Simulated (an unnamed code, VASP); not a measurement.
One calculation of SiRu, two programs

```
Si Ru
1.0
     2.90096    0.00000    0.00000
     0.00000    2.90096    0.00000
     0.00000    0.00000    2.90096
Si Ru
1 1
Direct
  0.00000 0.00000 0.00000
  0.50000 0.50000 0.50000
```

Alike in both runs: task single point; functional PBEsol; k mesh 6 × 6 × 6; occupations gaussian, width 0.1 eV; no spin polarisation.

```csv
,VASP,unnamed code
version,VASP 6.6.1,unnamed code
potentials or method,"VASP PAW PBE potentials, release 64 (Si, Ru_pv)","scalar-relativistic, plane waves, PAW"
plane-wave cutoff (eV),500,420
valence electrons in the cell,18,20
```

```csv
,VASP,unnamed code,unnamed code less VASP
gap on the k mesh at the Fermi level (eV),none,none,-
pressure (GPa),3.5,3.2,-0.26
```

VASP's potentials were made for PBE, not for PBEsol. A gap of «none» marks a metal or a gap that the smearing closes. With one functional, cell and mesh, what is left measures potentials, basis and numerics. VASP's potentials hold 18 valence electrons a cell and the unnamed code's 20, so a difference there can come from the potentials and not from the codes.

The k mesh is coarse, so the values compare programs but aren't converged.

Time and hardware:

|  | VASP | unnamed code |
| --- | --- | --- |
| wall time | not given | 0.87 s |
| run on | 1 core | 1 thread |
| processor | Intel Xeon 8259CL | virtual AMD Turin (Zen 5) |
| launch command | `mpirun -np 1 vasp_std > vasp.out` | `dft run input.yaml --threads 1 --pin off --max-ram 2560MiB --backend cpu --events-out ev --progress --plain --runs-dir out` |

Each time is that of a single run on a shared host, so it is rough. A time includes anything else that the run computed. The unnamed code was a development build.
